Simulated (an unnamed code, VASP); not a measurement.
Two plane-wave programs on MgAuI3

File INCAR:

```
PREC = Accurate
ENCUT = 520
EDIFF = 1E-6
ISMEAR = 0
SIGMA = 0.1
LREAL = F
LASPH = T
NELM = 100
ALGO = Normal
ISIF = 2
LWAVE = F
LCHARG = F
GGA = PE
NBANDS = 25
```

The input KPOINTS:

```
regular mesh
0
Gamma
  4 4 4
```

Contents of POSCAR:

```
MgAuI3
1.0
    5.3037276200      0.0000000000      0.0000000000
    0.0000000000      5.3037276200      0.0000000000
    0.0000000000      0.0000000000      5.3037276200
Mg Au I
1 1 3
Direct
    0.5000000000      0.5000000000      0.5000000000
    0.0000000000      0.0000000000      0.0000000000
    0.5000000000      0.0000000000      0.0000000000
    0.0000000000      0.5000000000      0.0000000000
    0.0000000000      0.0000000000      0.5000000000
```

Input for the unnamed code:

```yaml
crystal:
  lattice:
    - [5.30372762, 0.0, 0.0]
    - [0.0, 5.30372762, 0.0]
    - [0.0, 0.0, 5.30372762]
  atoms:
    - { symbol: Mg, position: [0.5, 0.5, 0.5] }
    - { symbol: Au, position: [0.0, 0.0, 0.0] }
    - { symbol: I, position: [0.5, 0.0, 0.0] }
    - { symbol: I, position: [0.0, 0.5, 0.0] }
    - { symbol: I, position: [0.0, 0.0, 0.5] }
basis:
  ecutwfc: 420
kpoints:
  mp_grid: { grid: [4, 4, 4] }
hamiltonian:
  xc: pbe
scf:
  occupations: { method: gaussian, width: 0.1 }
  lower_state_search: "off"
output:
  forces: true
  stress: true
  eigenvalues: true
```

Alike in both runs: task single point; functional PBE; k mesh 4 × 4 × 4; occupations gaussian, width 0.1 eV; no spin polarisation.

|  | VASP | unnamed code |
| --- | --- | --- |
| version | VASP 6.6.1 | unnamed code |
| potentials or method | VASP PAW PBE potentials, release 64 (Mg, Au, I) | scalar-relativistic, plane waves, PAW |
| plane-wave cutoff (eV) | 520 | 420 |
| valence electrons in the cell | 34 | 80 |

|  | VASP | unnamed code | unnamed code less VASP |
| --- | --- | --- | --- |
| gap on the k mesh at the Fermi level (eV) | none | none | - |
| pressure (GPa) | 10.5 | 10.7 | +0.16 |

A gap of «none» marks a metal or a gap that the smearing closes. VASP's potentials hold 34 valence electrons a cell and the unnamed code's 80, so a difference there can come from the potentials and not from the codes.

Neither program's run includes spin-orbit coupling.

Cost of the runs:

- unnamed code: 6.9 s of wall time on 1 thread of an Arm Neoverse V1, started by `dft run input.yaml --threads 1 --pin off --max-ram 2048MiB --backend cpu --events-out ev --progress --plain --runs-dir out`.

Each run was timed once on a shared host, so it is rough. A time includes anything else that the run computed. The unnamed code was a development build. These times show the scale of the cost.
